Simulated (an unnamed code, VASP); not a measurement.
# One calculation of SiRu, two programs

```
CELL_PARAMETERS angstrom
3.19501 0.00000 0.00000
-1.59750 2.76696 0.00000
0.00000 0.00000 3.59240
ATOMIC_POSITIONS crystal
Si 0.00000 0.00000 0.00000
Ru 0.33333 0.66667 0.50000
```

Alike in both runs: task single point; functional PBE; k mesh 6 × 6 × 6; occupations gaussian, width 0.1 eV; no spin polarisation.

```csv
,VASP,unnamed code
version,VASP 6.6.1,unnamed code
potentials or method,"VASP PAW PBE potentials, release 64 (Si, Ru_pv), cutoff 500 eV","scalar-relativistic, plane waves, PAW"
valence electrons in the cell,18,20
```

VASP gave:

```
gap on the k mesh at the Fermi level (eV)                     : none
pressure (GPa)                                                : -23.1
traceless stress, the component that is largest in VASP (GPa) : -1.72
```

**Question.** What did the unnamed code give for the same quantities?

**Answer.** gap on the k mesh at the Fermi level (eV): none; pressure (GPa): -23.1; traceless stress, the component that is largest in VASP (GPa): -1.73.

A gap of «none» marks a metal or a gap that the smearing closes. With one functional, cell and mesh, what is left measures potentials, basis and numerics. VASP's potentials hold 18 valence electrons a cell and the unnamed code's 20, so a difference there can come from the potentials and not from the codes.

The k mesh is coarse, so the values compare programs but aren't converged.

Time and hardware:

|  | VASP | unnamed code |
| --- | --- | --- |
| wall time | not given | 3.1 s |
| run on | 1 core | 1 thread |
| processor | Intel Xeon 6975P-C | not recorded |
| launch command | `mpirun -np 1 vasp_std > vasp.out` | `dft run input.yaml --threads 1 --pin off --max-ram 1331MiB --backend cpu --events-out ev --progress --plain --runs-dir out` |

Each time is that of a single run on a host shared with other jobs, which can slow it. A run may also have computed things that aren't shown. The unnamed code was a development build.
